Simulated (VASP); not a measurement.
A run of VASP 6.6.1:

Contents of INCAR:

```
  PREC = Accurate
  ENCUT = 700
  EDIFF = 1E-6
  ISMEAR = 0
  SIGMA = 0.15
  LREAL = False
  LASPH = True
  NELM = 120
  ALGO = Normal
  ISIF = 2
  LWAVE = False
  LCHARG = False
  GGA = PE
  NBANDS = 16
  GGA_COMPAT = False
```

The input KPOINTS:

```
Automatic mesh
0
Gamma
  20 20 20
```

The input POSCAR:

```
TaN
1.0
   -0.2567597797      2.0577815040      2.0577815040
    2.0577815040     -0.2567597797      2.0577815040
    2.0577815040      2.0577815040     -0.2567597797
Ta N
1 1
Direct
    0.5000000000      0.5000000000      0.5000000000
    0.0000000000      0.0000000000      0.0000000000
```

Potentials or basis: VASP PAW PBE potentials, release 64 (Ta_sv_GW, N).

Command:

```console
$ cat potpaw_PBE.64/Ta_sv_GW/POTCAR potpaw_PBE.64/N/POTCAR > POTCAR
$ mpirun -np 1 vasp_std > vasp.out
```

Hardware: 1 thread of Intel(R) Xeon(R) Platinum 8375C CPU @ 2.90GHz (Ice Lake), on a shared host.

Problem. How long does it take, and how much memory?

Solution. Wall time 5.7 min on 1 thread of Intel(R) Xeon(R) Platinum 8375C CPU @ 2.90GHz (Ice Lake), with other jobs on the host, peak memory 0.54 GiB. Counts: scf iterations 13, k points 781.
